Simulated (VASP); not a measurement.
# PbO2 (Pnnm) in VASP: single point with PBE

Aim: the single point of PbO2 with PBE.

All numbers are computed with VASP 6.6.1; they aren't measurements. Logs are shortened: lines on timing, memory, paths and dates and some standing lists are left out, and cuts for length are marked.

**1. The cell of the first run**

The structure is orthorhombic, space group Pnnm (No. 58). The conventional cell has a = 5.024 Å, b = 5.310 Å, c = 3.404 Å, α = 90.00°, β = 90.00°, γ = 90.00°. Pb (site symmetry 2/m) has 6 O at 2.21 to 2.26 Å within 2.9 Å. O (site symmetry m) has 3 Pb at 2.21 to 2.26 Å and 1 O at 2.81 Å within 2.9 Å.

**2. Single point, PBE (uniaxial strain along a: +4.5 %)**

INCAR reads:

```
ALGO = Normal ; EDIFF = 1E-6
ENCUT = 520 ; GGA = PE
ISIF = 2 ; ISMEAR = 0
LASPH = T ; LCHARG = T
LELF = T ; LREAL = F
LVHAR = T ; LWAVE = F
NBANDS = 35 ; NELM = 100
PREC = Accurate ; SIGMA = 0.1
```

KPOINTS reads:

```
k-points
0
Gamma
  8 8 10
```

POSCAR reads:

```
PbO2
1.0
    5.3101316798      0.0000000000      0.0000000000
    0.0000000000      5.0242992329      0.0000000000
    0.0000000000      0.0000000000      3.4044408923
Pb O
2 4
Direct
    0.0000000000      0.0000000000      0.0000000000
    0.5000000000      0.5000000000      0.5000000000
    0.3218626090      0.2932905513      0.0000000000
    0.1781373910      0.7932905513      0.5000000000
    0.6781373910      0.7067094487      0.0000000000
    0.8218626090      0.2067094487      0.5000000000
```

Potentials or basis: VASP PAW PBE potentials, release 64 (Pb_d, O).

On the command line:

```bash
cat potpaw_PBE.64/Pb_d/POTCAR potpaw_PBE.64/O/POTCAR > POTCAR
mpirun -np 1 vasp_std > vasp.out
```

OUTCAR:

```text
EDIFF = 1E-6
   ENCUT = 520
   GGA = PE
   ISIF = 2
   ISMEAR = 0
   LASPH = T
   LREAL = F
   NELM = 100
   PREC = Accurate

 ion  position               nearest neighbor table
   1  0.000  0.000  0.000-   4 2.21   6 2.21   4 2.21   6 2.21   5 2.26   3 2.26   2 4.03   2 4.03
                             2 4.03   2 4.03   2 4.03   2 4.03   2 4.03   2 4.03
   2  0.500  0.500  0.500-   3 2.21   5 2.21   3 2.21   5 2.21   4 2.26   6 2.26   1 4.03   1 4.03
                             1 4.03   1 4.03   1 4.03   1 4.03   1 4.03   1 4.03
   3  0.322  0.293  0.000-   2 2.21   2 2.21   1 2.26
   4  0.178  0.793  0.500-   1 2.21   1 2.21   2 2.26
   5  0.678  0.707  0.000-   2 2.21   2 2.21   1 2.26
   6  0.822  0.207  0.500-   1 2.21   1 2.21   2 2.26

  LATTYP: Found a simple orthorhombic cell.
 ALAT       =     3.4044408923
 B/A-ratio  =     1.4758074503
 C/A-ratio  =     1.5597661548

  Lattice vectors:

 A1 = (   0.0000000000,   0.0000000000,  -3.4044408923)
 A2 = (   0.0000000000,   5.0242992329,   0.0000000000)
 A3 = (   5.3101316798,   0.0000000000,   0.0000000000)

Analysis of symmetry for initial positions (statically):
=====================================================================
 Subroutine PRICEL returns:
 Original cell was already a primitive cell.

 Routine SETGRP: Setting up the symmetry group for a
 simple orthorhombic supercell.

 Subroutine GETGRP returns: Found  8 space group operations
 (whereof  4 operations were pure point group operations)
 out of a pool of  8 trial point group operations.

The static configuration has the point symmetry C_2h.
 The point group associated with its full space group is D_2h.

Analysis of symmetry for dynamics (positions and initial velocities):
=====================================================================
 Subroutine PRICEL returns:
 Original cell was already a primitive cell.

 Routine SETGRP: Setting up the symmetry group for a
 simple orthorhombic supercell.

 Subroutine GETGRP returns: Found  8 space group operations
 (whereof  4 operations were pure point group operations)
 out of a pool of  8 trial point group operations.

The dynamic configuration has the point symmetry C_2h.
 The point group associated with its full space group is D_2h.

 Subroutine INISYM returns: Found  8 space group operations
 (whereof  4 operations are pure point group operations),
 and found     1 'primitive' translations

----------------------------------------------------------------------------------------

                                     Primitive cell

  volume of cell :      90.8294

  direct lattice vectors                    reciprocal lattice vectors
     5.310131680  0.000000000  0.000000000     0.188319247  0.000000000  0.000000000
     0.000000000  5.024299233  0.000000000     0.000000000  0.199032731  0.000000000
     0.000000000  0.000000000  3.404440892     0.000000000  0.000000000  0.293733988

  length of vectors
     5.310131680  5.024299233  3.404440892     0.188319247  0.199032731  0.293733988

  position of ions in fractional coordinates (direct lattice)
     0.000000000  0.000000000  0.000000000
     0.500000000  0.500000000  0.500000000
     0.321862609  0.293290551  0.000000000
     0.178137391  0.793290551  0.500000000
     0.678137391  0.706709449  0.000000000
     0.821862609  0.206709449  0.500000000

  ion indices of the primitive-cell ions
   primitive index   ion index
                 1           1
                 2           2
                 3           3
                 4           4
                 5           5
                 6           6

----------------------------------------------------------------------------------------

 KPOINTS: k-points

Automatic generation of k-mesh.
 Grid dimensions read from file:
 generate k-points for:    8    8   10

 Generating k-lattice:

  Cartesian coordinates                     Fractional coordinates (reciprocal lattice)
     0.023539906  0.000000000  0.000000000     0.125000000  0.000000000  0.000000000
     0.000000000  0.024879091  0.000000000     0.000000000  0.125000000  0.000000000
     0.000000000  0.000000000  0.029373399     0.000000000  0.000000000  0.100000000

  Length of vectors
     0.023539906  0.024879091  0.029373399

  Shift w.r.t. Gamma in fractional coordinates (k-lattice)
     0.000000000  0.000000000  0.000000000

 Subroutine IBZKPT returns following result:
 ===========================================

 Found    150 irreducible k-points:

 Following reciprocal coordinates:
            Coordinates               Weight
  0.000000  0.000000  0.000000      1.000000
  0.125000  0.000000  0.000000      2.000000
  0.250000  0.000000  0.000000      2.000000
  0.375000  0.000000  0.000000      2.000000
  0.500000  0.000000  0.000000      1.000000
  0.000000  0.125000  0.000000      2.000000
[... 16 lines left out ...]
  0.250000  0.500000  0.000000      2.000000
  0.375000  0.500000  0.000000      2.000000
 [... further k-points ...]
   k-points           NKPTS =    150   k-points in BZ     NKDIM =    150   number of bands    NBANDS=     35
   number of dos      NEDOS =    301   number of ions     NIONS =      6
   total plane-waves  NPLWV =  44800
   dimension x,y,z NGX =    40 NGY =   40 NGZ =   28
   dimension x,y,z NGXF=    80 NGYF=   80 NGZF=   56
   ions per type =               2   4
   NGX,Y,Z   is equivalent  to a cutoff of  12.52, 13.24, 13.67 a.u.
   NGXF,Y,Z  is equivalent  to a cutoff of  25.05, 26.47, 27.35 a.u.
 SYSTEM =  unknown system
   PREC   = accura    normal or accurate (medium, high low for compatibility)
   ISTART =      0    job   : 0-new  1-cont  2-samecut
   ICHARG =      2    charge: 1-file 2-atom 10-const
   ISPIN  =      1    spin polarized calculation?
   LNONCOLLINEAR =      F non collinear calculations
   LSORBIT =      F    spin-orbit coupling
   LASPH  =      T    aspherical Exc in radial PAW
   ENCUT  =  520.0 eV  38.22 Ry    6.18 a.u.   9.87  9.34  6.33*2*pi/ulx,y,z
   NELM   =    100;   NELMIN=  2; NELMDL= -5     # of ELM steps
   EDIFF  = 0.1E-05   stopping-criterion for ELM
   LREAL  =      F    real-space projection
   EDIFFG = 0.1E-04   stopping-criterion for IOM
   NSW    =      0    number of steps for IOM
   IBRION =     -1    ionic relax: 0-MD 1-quasi-New 2-CG
   NFREE  =      0    steps in history (QN), initial steepest desc. (CG)
   ISIF   =      2    stress and relaxation
   ISYM   =      2    0-nonsym 1-usesym 2-fastsym
   POTIM  = 0.5000    time-step for ionic-motion
   TEBEG  =    0.0;   TEEND  =   0.0 temperature during run
   PSTRESS=    0.0 pullay stress
   NELECT =      52.0000    total number of electrons
   NUPDOWN=      -1.0000    fix difference up-down
   EMIN   =  10.00;   EMAX   =-10.00  energy-range for DOS
   EFERMI =   0.00;   METHOD = LEGACY
   ISMEAR =     0;   SIGMA  =   0.10  broadening in eV -4-tet -1-fermi 0-gaus
   EFERMI_NEDOS =   21; number of points for ismear=-14 and -15
   IALGO  =     38    algorithm
   IMIX   =      4    mixing-type and parameters
     AMIX     =   0.40;   BMIX     =  1.00
     AMIX_MAG =   1.60;   BMIX_MAG =  1.00
  volume/ion in A,a.u.               =      15.14       102.16
  Fermi-wavevector in a.u.,A,eV,Ry     =   1.359358  2.568814 25.141571  1.847853
  Thomas-Fermi vector in A             =   2.486112
   LORBIT       =      0    0 simple, 1 ext, 2 COOP (PROOUT), +10 PAW based schemes
   GGA     = PE    functional components
   LHFCALC =     F    Hartree Fock is set to
   AEXX    =    0.0000 exact exchange contribution
   IVDW    =     0    specifies the selected vdW correction
   LEPSILON=     F    determine dielectric tensor
   LRPA    =     F    only Hartree local field effects (RPA)
 non-spin polarized calculation
 Gauss-broadening in eV      SIGMA  =   0.10
  energy-cutoff  :      520.00
  volume of cell :       90.83
 maximum number of plane-waves:      2468
 NGX is ok and might be reduce to    40

 number of electron      52.0000002 magnetization

 Free energy of the ion-electron system (eV)
  ---------------------------------------------------
  ext. energy  EPLUGINS =         0.00000000
  ---------------------------------------------------
  free energy    TOTEN  =       -31.83985765 eV

  energy without entropy =      -31.83852522  energy(sigma->0) =      -31.83919144

 E-fermi :   3.5275     XC(G=0): -10.2542

 val. band max:        3.4472310856   @ k =   0.0000   0.1250   0.1000
 cond. band min:       3.5792448990   @ k =   0.0000   0.1250   0.0000
 fundamental gap:      0.1320138134
 Fermi energy:         3.5274906882

 k-point     1 :       0.0000    0.0000    0.0000
  band No.  band energies     occupation
      1     -14.3754      2.00000
      2     -14.3533      2.00000
      3     -12.8777      2.00000
      4     -12.8158      2.00000
      5     -11.9777      2.00000
      6     -11.8593      2.00000
[... 27 lines left out ...]
     34      13.6628      0.00000
     35      14.9753      0.00000

 k-point     2 :       0.1250    0.0000    0.0000
  band No.  band energies     occupation
      1     -14.3461      2.00000
      2     -14.3322      2.00000
      3     -12.9446      2.00000
      4     -12.9410      2.00000
      5     -11.8471      2.00000
      6     -11.8423      2.00000
[... 27 lines left out ...]
     34      13.8927      0.00000
     35      14.9802      0.00000

 k-point     3 :       0.2500    0.0000    0.0000
  band No.  band energies     occupation
      1     -14.2728      2.00000
      2     -14.2671      2.00000
      3     -13.1754      2.00000
      4     -13.0993      2.00000
      5     -11.8166      2.00000
      6     -11.8165      2.00000
[... 27 lines left out ...]
     34      14.4592      0.00000
     35      15.0058      0.00000

 k-point     4 :       0.3750    0.0000    0.0000
  band No.  band energies     occupation
      1     -14.1923      2.00000
      2     -14.1734      2.00000
      3     -13.3584      2.00000
      4     -13.2833      2.00000
      5     -11.8131      2.00000
      6     -11.8131      2.00000
[... 27 lines left out ...]
     34      14.9280      0.00000
     35      15.0618      0.00000

 k-point     5 :       0.5000    0.0000    0.0000
  band No.  band energies     occupation
      1     -14.1381      2.00000
      2     -14.1381      2.00000
      3     -13.4007      2.00000
      4     -13.4007      2.00000
      5     -11.8116      2.00000
      6     -11.8116      2.00000
[... 638 lines left out ...]
 k-point    22 :       0.1250    0.5000    0.0000
  band No.  band energies     occupation
      1     -14.1654      2.00000
      2     -14.1654      2.00000
      3     -13.3365      2.00000
      4     -13.3365      2.00000
      5     -11.8140      2.00000
      6     -11.8140      2.00000
[... 27 lines left out ...]
     34      14.8116      0.00000
     35      15.6140      0.00000

 k-point    23 :       0.2500    0.5000    0.0000
  band No.  band energies     occupation
      1     -14.2456      2.00000
      2     -14.2456      2.00000
      3     -13.1607      2.00000
      4     -13.1607      2.00000
      5     -11.8183      2.00000
      6     -11.8183      2.00000
[... 27 lines left out ...]
     34      14.8133      0.00000
     35      15.5497      0.00000

 k-point    24 :       0.3750    0.5000    0.0000
  band No.  band energies     occupation
      1     -14.3085      2.00000
      2     -14.3085      2.00000
      3     -12.9839      2.00000
      4     -12.9839      2.00000
      5     -11.8267      2.00000
      6     -11.8267      2.00000
[... 27 lines left out ...]
     34      14.8153      0.00000
     35      15.5569      0.00000

 [... further k-points ...]

------------------------ aborting loop because EDIFF is reached ----------------------------------------

  FORCE on cell =-STRESS in cart. coord.  units (eV):
  Direction    XX          YY          ZZ          XY          YZ          ZX
  --------------------------------------------------------------------------------------
  -------------------------------------------------------------------------------------
  Total       -1.8424647     -0.8882836     -0.2989754      0.0000000      0.0000000      0.0000000
  in kB      -32.4999867    -15.6687960     -5.2737491      0.0000000      0.0000000      0.0000000
  external PRESSURE =     -17.8141773 kB  Pullay stress =       0.0000000 kB

 VOLUME and BASIS-vectors are now :
 -----------------------------------------------------------------------------
  energy-cutoff  :      520.00
  volume of cell :       90.83
      direct lattice vectors                 reciprocal lattice vectors
     5.310131680  0.000000000  0.000000000     0.188319247  0.000000000  0.000000000
     0.000000000  5.024299233  0.000000000     0.000000000  0.199032731  0.000000000
     0.000000000  0.000000000  3.404440892     0.000000000  0.000000000  0.293733988

 POSITION                                       TOTAL-FORCE (eV/Angst)
 -----------------------------------------------------------------------------------
      0.00000      0.00000      0.00000         0.000000      0.000000      0.000000
      2.65507      2.51215      1.70222         0.000000      0.000000      0.000000
      1.70913      1.47358      0.00000         0.016992      0.023896      0.000000
      0.94593      3.98573      1.70222        -0.016992      0.023896      0.000000
      3.60100      3.55072      0.00000        -0.016992     -0.023896      0.000000
      4.36420      1.03857      1.70222         0.016992     -0.023896      0.000000
 -----------------------------------------------------------------------------------
    total drift:                                0.000000     -0.000000     -0.000000

  FREE ENERGIE OF THE ION-ELECTRON SYSTEM (eV)
  ---------------------------------------------------
  free  energy   TOTEN  =       -31.8398576506 eV

  energy  without entropy=      -31.8385252242  energy(sigma->0) =      -31.83919144
```

Wall time 3.4 min (1 thread of Intel Xeon 6975P-C (Granite Rapids), shared host); peak memory 0.46 GiB.

What came out:

| Quantity | Value |
| --- | --- |
| Free energy | -31.8399 eV |
| Pressure | -1.8 GPa |
| Largest force | 0.029 eV/Å |
| Band gap on the k mesh | 0.13 eV (least direct gap 0.25 eV) |

Forces in eV/Å, atoms in the order of the input:
```
Pb   0.000  0.000  0.000
Pb   0.000  0.000  0.000
O    0.017  0.024  0.000
O   -0.017  0.024  0.000
O   -0.017 -0.024  0.000
O    0.017 -0.024  0.000
```

Stress tensor (GPa, compression positive):
```
-3.25  0.00  0.00
 0.00 -1.57  0.00
 0.00  0.00 -0.53
```

Levels at points of the mesh, in eV from the valence-band top:
```csv
k point,band 24,band 25,band 26,band 27,band 28,band 29
"(0.00, 0.00, 0.00)",-0.53,-0.51,-0.41,0.15,3.85,5.72
"(0.50, 0.00, 0.00)",-0.54,-0.31,-0.31,2.02,2.02,6.65
"(0.00, 0.50, 0.00)",-0.57,-0.29,-0.29,1.90,1.90,6.27
"(0.50, 0.50, 0.00)",-0.58,-0.38,-0.38,2.41,2.41,6.51
"(0.00, 0.00, 0.50)",-0.91,-0.60,-0.60,3.27,3.27,8.41
"(0.50, 0.00, 0.50)",-0.75,-0.27,-0.27,3.48,3.48,6.70
"(0.00, 0.50, 0.50)",-0.51,-0.28,-0.28,3.54,3.54,6.91
"(0.50, 0.50, 0.50)",-0.56,-0.42,-0.42,2.49,2.49,7.97
```

Caveat: the cell differs from its parent crystal (uniaxial strain along a: +4.5 %); spin-orbit coupling is left out, which moves the levels of the heavy elements. A k mesh can miss the band edges.
